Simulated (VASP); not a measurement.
**Mg6HO6: single point with LDA**

Mg6HO6, a slab with vacuum:

```xyz
26
Lattice="6.0337 0.0000 0.0000 3.0169 5.2254 0.0000 0.0000 0.0000 18.1582" Properties=species:S:1:pos:R:3 pbc="T T T"
Mg    0.0000    0.0000    1.0000
Mg    1.5084    2.6127    1.0000
Mg    3.0169    0.0000    1.0000
Mg    4.5253    2.6127    1.0000
Mg    6.0436    3.4875    3.5447
Mg    4.5169    0.8644    3.5721
Mg    3.0090    3.4773    3.5729
Mg    1.5183    0.8741    3.5446
Mg    3.0366    1.7503    6.0212
Mg    4.5323    4.3539    5.9318
Mg    6.0394    1.7412    5.9269
Mg    7.5630    4.3634    6.0210
O     4.5253    4.3545    2.2316
O     3.0169    1.7418    2.2316
O     7.5422    4.3545    2.2316
O     6.0337    1.7418    2.2316
O     7.5297    2.6026    4.5839
O     6.0488    0.0072    4.5577
O     4.5411    2.6194    4.5575
O     3.0039   -0.0099    4.5853
O     4.5704    0.8940    6.8192
O     6.0369    3.4792    6.8551
O     1.5095    0.8688    6.8564
O     3.0618    3.5062    6.8194
H     1.4149    0.8169    7.8179
H    -0.0816    3.4181    7.8169
```

```yaml
Program: VASP 6.6.1
Task: single point
Functional: LDA
Potentials_or_basis: VASP PAW LDA potentials, release 64 (Mg, O, H)
Cutoff: 520 eV
k_mesh: 2 × 2 × 1
Occupations: gaussian, width 0.02 eV
Spin: no spin polarisation
```

The largest force is 1.737 eV/Å and the band gap on the k mesh is zero (bands 49 and 50 overlap by 0.04 eV).

Forces on the atoms (eV/Å):
```
Mg  -0.031 -0.019  1.736
Mg   0.030  0.017  1.665
Mg   0.030  0.017  1.663
Mg  -0.031 -0.018  1.737
Mg  -0.002 -0.003 -0.034
Mg   0.003  0.002 -0.029
Mg   0.004  0.001 -0.030
Mg  -0.003  0.000 -0.033
Mg  -0.031 -0.019 -0.065
Mg   0.007  0.007 -0.050
Mg   0.009  0.001 -0.046
Mg  -0.032 -0.020 -0.069
O    0.018  0.008 -1.691
O   -0.008 -0.010 -1.540
O   -0.010 -0.007 -1.539
O    0.017  0.007 -1.695
O   -0.011 -0.004  0.031
O   -0.006 -0.006  0.031
O   -0.008 -0.003  0.032
O   -0.009 -0.004  0.031
O    0.021  0.015 -0.013
O    0.033  0.022 -0.202
O    0.031  0.018 -0.208
O    0.019  0.012 -0.011
H   -0.017 -0.013  0.162
H   -0.025 -0.003  0.167
```

Levels at points of the mesh, in eV from the Fermi level:
```
           k point  band 48  band 49  band 50  band 51  band 52  band 53
(0.00, 0.00, 0.00)    -0.05     0.04     2.34     2.34     2.34     3.36
(0.50, 0.00, 0.00)    -0.15    -0.01    -0.01     1.77     1.77     5.12
(0.50, 0.50, 0.00)    -0.02    -0.02     0.00     1.77     1.77     5.12
(0.00, 0.50, 0.00)    -0.15    -0.01     0.00     1.77     1.77     5.12
```

Wall time 4.9 min on 1 thread of Intel(R) Xeon(R) 6975P-C (Granite Rapids), with other jobs on the host, peak memory 0.53 GiB.

Caveat: the k points lie up to 0.60 Å⁻¹ apart; there is no dipole correction, which matters where the two faces differ.
